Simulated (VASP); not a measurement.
# SnH3 (P2_1/c) in VASP: single point with r2SCAN

Aim: the single point of SnH3 with r2SCAN.

Program: VASP 6.6.1. These are calculated values, not measurements. Logs are shortened: lines on timing, memory, paths and dates and some standing lists are left out, and cuts for length are marked.

### Step 1. The cell of the first run

The structure is monoclinic, space group P2_1/c (No. 14). Conventional cell: a = 6.362 Å, b = 4.038 Å, c = 7.858 Å, α = 90.00°, β = 107.78°, γ = 90.00°. H (site symmetry 1) has 1 Sn at 1.65 Å within 2.2 Å. Within 2.2 Å of H (site symmetry 1) lie 1 Sn at 1.65 Å. Within 2.4 Å of H (site symmetry 1) lie 2 Sn at 1.78 Å. Sn (site symmetry 1) has 4 H at 1.65 to 1.78 Å within 2.2 Å.

### Step 2. Single point, r2SCAN

Contents of POSCAR:

```
SnH3
1.0
    6.3615200000      0.0000000000      0.0000000000
    0.0000000000      4.0383440000      0.0000000000
   -2.3996350000      0.0000000000      7.4829630000
H Sn
12 4
Direct
    0.3323100000      0.2489400000      0.2123800000
    0.6676900000      0.7489400000      0.2876200000
    0.6676900000      0.7510600000      0.7876200000
    0.3323100000      0.2510600000      0.7123800000
    0.3302900000      0.7452100000      0.9512500000
    0.6697100000      0.2452100000      0.5487500000
    0.6697100000      0.2547900000      0.0487500000
    0.3302900000      0.7547900000      0.4512500000
    0.0009900000      0.2295600000      0.8813600000
    0.9990100000      0.7295600000      0.6186400000
    0.9990100000      0.7704400000      0.1186400000
    0.0009900000      0.2704400000      0.3813600000
    0.1979300000      0.9978400000      0.0490700000
    0.8020700000      0.4978400000      0.4509300000
    0.8020700000      0.0021600000      0.9509300000
    0.1979300000      0.5021600000      0.5490700000
```

Contents of INCAR.step1:

```
PREC = Accurate
ENCUT = 520
ISMEAR = -1
SIGMA = 0.1
LREAL = Auto
LASPH = T
NELM = 100
NBANDS = 48
GGA = PE
ALGO = Normal
EDIFF = 1E-4
LWAVE = T
LCHARG = F
```

Contents of INCAR.step2:

```
PREC = Accurate
ENCUT = 520
EDIFF = 1E-6
ISMEAR = -1
SIGMA = 0.1
LREAL = Auto
LASPH = T
NELM = 100
ALGO = Normal
ISIF = 2
LWAVE = F
LCHARG = F
METAGGA = R2SCAN
LMIXTAU = T
NBANDS = 48
ISTART = 1
```

Contents of KPOINTS:

```
Automatic mesh
0
Gamma
  4 6 4
```

Potentials or basis: VASP PAW PBE potentials, release 64 (H, Sn_d).

On the command line:

```sh
$ cat potpaw_PBE.64/H/POTCAR potpaw_PBE.64/Sn_d/POTCAR > POTCAR
$ cp INCAR.step1 INCAR
$ mpirun -np 1 vasp_std > vasp.out
$ cp INCAR.step2 INCAR
$ mpirun -np 1 vasp_std > vasp.out
```

OUTCAR:

```text
PREC = Accurate
   ENCUT = 520
   EDIFF = 1E-6
   ISMEAR = -1
   LREAL = Auto
   LASPH = T
   NELM = 100
   ISIF = 2
   METAGGA = R2SCAN
   ISTART = 1

 ion  position               nearest neighbor table
   1  0.332  0.249  0.212-  13 1.65
   2  0.668  0.749  0.288-  14 1.65
   3  0.668  0.751  0.788-  15 1.65
   4  0.332  0.251  0.712-  16 1.65
   5  0.330  0.745  0.951-  13 1.65
   6  0.670  0.245  0.549-  14 1.65
   7  0.670  0.255  0.049-  15 1.65
   8  0.330  0.755  0.451-  16 1.65
   9  0.001  0.230  0.881-  15 1.78  13 1.78
  10  0.999  0.730  0.619-  16 1.78  14 1.78
  11  0.999  0.770  0.119-  13 1.78  15 1.78
  12  0.001  0.270  0.381-  14 1.78  16 1.78
  13  0.198  0.998  0.049-   1 1.65   5 1.65  11 1.78   9 1.78  15 2.40
  14  0.802  0.498  0.451-   2 1.65   6 1.65  12 1.78  10 1.78  16 2.40
  15  0.802  0.002  0.951-   3 1.65   7 1.65   9 1.78  11 1.78  13 2.40
  16  0.198  0.502  0.549-   4 1.65   8 1.65  10 1.78  12 1.78  14 2.40

  LATTYP: Found a simple monoclinic cell.
 ALAT       =     6.3615200000
 B/A-ratio  =     0.6348080333
 C/A-ratio  =     1.2352875805
 COS(beta)  =    -0.3053628609

  Lattice vectors:

 A1 = (   6.3615200000,   0.0000000000,   0.0000000000)
 A2 = (   0.0000000000,   4.0383440000,   0.0000000000)
 A3 = (  -2.3996350000,   0.0000000000,   7.4829630000)

Analysis of symmetry for initial positions (statically):
=====================================================================
 Subroutine PRICEL returns:
 Original cell was already a primitive cell.

 Routine SETGRP: Setting up the symmetry group for a
 simple monoclinic supercell.

 Subroutine GETGRP returns: Found  4 space group operations
 (whereof  2 operations were pure point group operations)
 out of a pool of  4 trial point group operations.

The static configuration has the point symmetry S_2 .
 The point group associated with its full space group is C_2h.

Analysis of symmetry for dynamics (positions and initial velocities):
=====================================================================
 Subroutine PRICEL returns:
[... 135 lines left out ...]
   LASPH  =      T    aspherical Exc in radial PAW
   ENCUT  =  520.0 eV  38.22 Ry    6.18 a.u.  11.83  7.51 14.61*2*pi/ulx,y,z
   NELM   =    100;   NELMIN=  2; NELMDL=  0     # of ELM steps
   EDIFF  = 0.1E-05   stopping-criterion for ELM
   LREAL  =      T    real-space projection
   EDIFFG = 0.1E-04   stopping-criterion for IOM
   NSW    =      0    number of steps for IOM
   IBRION =     -1    ionic relax: 0-MD 1-quasi-New 2-CG
   NFREE  =      0    steps in history (QN), initial steepest desc. (CG)
   ISIF   =      2    stress and relaxation
   ISYM   =      2    0-nonsym 1-usesym 2-fastsym
   POTIM  = 0.5000    time-step for ionic-motion
   TEBEG  =    0.0;   TEEND  =   0.0 temperature during run
   PSTRESS=    0.0 pullay stress
   NELECT =      68.0000    total number of electrons
   NUPDOWN=      -1.0000    fix difference up-down
   EMIN   =  10.00;   EMAX   =-10.00  energy-range for DOS
   EFERMI =   0.00;   METHOD = LEGACY
   ISMEAR =    -1;   SIGMA  =   0.10  broadening in eV -4-tet -1-fermi 0-gaus
   EFERMI_NEDOS =   21; number of points for ismear=-14 and -15
   IALGO  =     38    algorithm
   IMIX   =      4    mixing-type and parameters
     AMIX     =   0.40;   BMIX     =  1.00
     AMIX_MAG =   1.60;   BMIX_MAG =  1.00
  volume/ion in A,a.u.               =      12.01        81.08
  Fermi-wavevector in a.u.,A,eV,Ry     =   1.157796  2.187916 18.238480  1.340490
  Thomas-Fermi vector in A             =   2.294404
   LORBIT       =      0    0 simple, 1 ext, 2 COOP (PROOUT), +10 PAW based schemes
   METAGGA = R2SCAN    functional components
   LHFCALC =     F    Hartree Fock is set to
   AEXX    =    0.0000 exact exchange contribution
   IVDW    =     0    specifies the selected vdW correction
   LEPSILON=     F    determine dielectric tensor
   LRPA    =     F    only Hartree local field effects (RPA)
 non-spin polarized calculation
  energy-cutoff  :      520.00
  volume of cell :      192.24
 maximum number of plane-waves:      5210
   NGX = 23   NGY = 15   NGZ = 29

 number of electron      68.0000031 magnetization

 Free energy of the ion-electron system (eV)
  ---------------------------------------------------
  ext. energy  EPLUGINS =         0.00000000
  ---------------------------------------------------
  free energy    TOTEN  =      -124.14402416 eV

  energy without entropy =     -124.00646862  energy(sigma->0) =     -124.07524639

 E-fermi :   5.2950     XC(G=0):  -9.3206

 val. band max:        5.2901142465   @ k =   0.0000   0.3333   0.5000
 cond. band min:       5.3071042720   @ k =   0.5000   0.3333   0.2500
 fundamental gap:      0.0169900255
 Fermi energy:         5.2949954898

 k-point     1 :       0.0000    0.0000    0.0000
  band No.  band energies     occupation
      1     -19.8285      2.00000
      2     -19.8263      2.00000
      3     -19.4781      2.00000
      4     -19.4730      2.00000
      5     -19.3603      2.00000
      6     -19.3574      2.00000
[... 1165 lines left out ...]
     45       9.7172      0.00000
     46      10.2421      0.00000

 [... further k-points ...]

 [bands above 46 left out]

------------------------ aborting loop because EDIFF is reached ----------------------------------------

  FORCE on cell =-STRESS in cart. coord.  units (eV):
  Direction    XX          YY          ZZ          XY          YZ          ZX
  --------------------------------------------------------------------------------------
  -------------------------------------------------------------------------------------
  Total       38.2811368     10.4461564     13.1877367      0.0000000      0.0000000      9.2523945
  in kB      319.0491583     87.0621328    109.9114768      0.0000000      0.0000000     77.1128788
  external PRESSURE =     172.0075893 kB  Pullay stress =       0.0000000 kB

 VOLUME and BASIS-vectors are now :
 -----------------------------------------------------------------------------
  energy-cutoff  :      520.00
  volume of cell :      192.24
      direct lattice vectors                 reciprocal lattice vectors
     6.361520000  0.000000000  0.000000000     0.157195136  0.000000000  0.050409303
     0.000000000  4.038344000  0.000000000     0.000000000  0.247626255  0.000000000
    -2.399635000  0.000000000  7.482963000     0.000000000  0.000000000  0.133636903

 POSITION                                       TOTAL-FORCE (eV/Angst)
 -----------------------------------------------------------------------------------
      1.60436      1.00531      1.58923         0.073403      0.633353      0.735383
      3.55734      3.02448      2.15225        -0.073403      0.633353     -0.735383
      2.35752      3.03304      5.89373        -0.073403     -0.633353     -0.735383
      0.40454      1.01387      5.33071         0.073403     -0.633353      0.735383
     -0.18151      3.00941      7.11817         0.495603     -0.675111     -0.564901
      2.94357      0.99024      4.10628        -0.495603     -0.675111      0.564901
[... 8 lines left out ...]
      2.82050      0.00872      7.11577        -7.478953      0.090936     -2.476427
     -0.05843      2.02789      4.10867         7.478953      0.090936      2.476427
 -----------------------------------------------------------------------------------
    total drift:                               -0.000000      0.000000      0.000000

  FREE ENERGIE OF THE ION-ELECTRON SYSTEM (eV)
  ---------------------------------------------------
  free  energy   TOTEN  =      -124.1440241597 eV

  energy  without entropy=     -124.0064686227  energy(sigma->0) =     -124.07524639
```

OSZICAR.step1:

```text
N       E                     dE             d eps       ncg     rms          rms(c)
DAV:   1     0.699155253346E+03    0.69916E+03   -0.32127E+04  4192   0.186E+03
DAV:   2     0.687950559328E+02   -0.63036E+03   -0.60556E+03  3848   0.567E+02
DAV:   3    -0.362478478480E+02   -0.10504E+03   -0.10357E+03  4328   0.187E+02
DAV:   4    -0.421408446816E+02   -0.58930E+01   -0.58633E+01  4520   0.500E+01
DAV:   5    -0.422976055040E+02   -0.15676E+00   -0.15666E+00  4704   0.834E+00    0.120E+01
DAV:   6    -0.404615737650E+02    0.18360E+01   -0.10414E+00  5376   0.791E+00    0.648E+00
DAV:   7    -0.398735879397E+02    0.58799E+00   -0.15487E+00  5536   0.617E+00    0.980E-01
DAV:   8    -0.398692525534E+02    0.43354E-02   -0.17080E-01  4880   0.361E+00    0.345E-01
DAV:   9    -0.398699917241E+02   -0.73917E-03   -0.12536E-02  4944   0.774E-01    0.114E-01
DAV:  10    -0.398703486551E+02   -0.35693E-03   -0.15690E-03  5000   0.218E-01    0.524E-02
DAV:  11    -0.398704049840E+02   -0.56329E-04   -0.10072E-04  3008   0.745E-02
   1 F= -.39870405E+02 E0= -.39795737E+02  d E =-.149336E+00
```

Wall time 25 min (1 thread of AMD EPYC 7R13 (Zen 3), shared host); peak memory 0.42 GiB.

What came out:

* Free energy: -124.1440 eV
* Pressure: 17.2 GPa
* Largest force: 7.879 eV/Å
* Band gap on the k mesh: zero (bands 34 and 35 overlap by 1.56 eV)

Forces in eV/Å, atoms in the order of the input:
```
H    0.073  0.633  0.735
H   -0.073  0.633 -0.735
H   -0.073 -0.633 -0.735
H    0.073 -0.633  0.735
H    0.496 -0.675 -0.565
H   -0.496 -0.675  0.565
H   -0.496  0.675  0.565
H    0.496  0.675 -0.565
H    0.386  1.432 -1.323
H   -0.386  1.432  1.323
H   -0.386 -1.432  1.323
H    0.386 -1.432 -1.323
Sn   7.479 -0.091  2.476
Sn  -7.479 -0.091 -2.476
Sn  -7.479  0.091 -2.476
Sn   7.479  0.091  2.476
```

Caveat: the stress differs along the axes, from 9 to 32 GPa; the PAW data sets were made with another functional, which shifts forces and pressure a little; spin-orbit coupling is left out, which moves the levels of the heavy elements.
